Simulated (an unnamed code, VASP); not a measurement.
**Two plane-wave programs on Zn2Si3N**

```
CELL_PARAMETERS angstrom
2.79301 0.00000 0.00000
-1.39650 2.41882 0.00000
0.00000 0.00000 11.71312
ATOMIC_POSITIONS crystal
Zn 0.33333 0.66667 0.69491
Zn 0.66667 0.33333 0.30509
Si 0.33333 0.66667 0.11333
Si 0.66667 0.33333 0.88667
Si 0.00000 0.00000 0.50000
N 0.00000 0.00000 0.00000
```

Change from the starting cell: species swapped into the Sn2PbSe3 type (P-3m1, No. 164).

Alike in both runs: functional PBE; k mesh 18 × 18 × 4; occupations gaussian, width 0.1 eV; no spin polarisation.

The unnamed code relaxed the structure, and its values are those at the end. VASP's run is a single point on that final structure, the one shown.

|  | VASP | unnamed code |
| --- | --- | --- |
| version | VASP 6.6.1 | unnamed code |
| potentials or method | VASP PAW PBE potentials, release 64 (Zn, Si, N) | scalar-relativistic, plane waves, PAW |
| plane-wave cutoff (eV) | 520 | 420 |
| valence electrons in the cell | 41 | 41 |

The unnamed code gave:

| Quantity | Value |
| --- | --- |
| gap on the k mesh at the Fermi level (eV) | none |
| pressure (GPa) | 0.0 |
| rms of the force components (eV/Å) | 0.000 |

Problem. What did VASP give for the same quantities?

Solution. gap on the k mesh at the Fermi level (eV): none; pressure (GPa): 0.1; rms of the force components (eV/Å): 0.003.

A gap of «none» marks a metal or a gap that the smearing closes.

Cost of the runs:

- unnamed code: 160 s of wall time on 1 thread of an AMD EPYC 7R43 (Zen 3), started by `dft run input.yaml --threads 1 --pin off --max-ram 2560MiB --backend cpu --events-out ev --progress --plain --runs-dir out`.

Each time is that of a single run on a host shared with other jobs, which can slow it. The unnamed code's time covers its whole relaxation, of 7 steps. The unnamed code was a development build. These times show the scale of the cost.
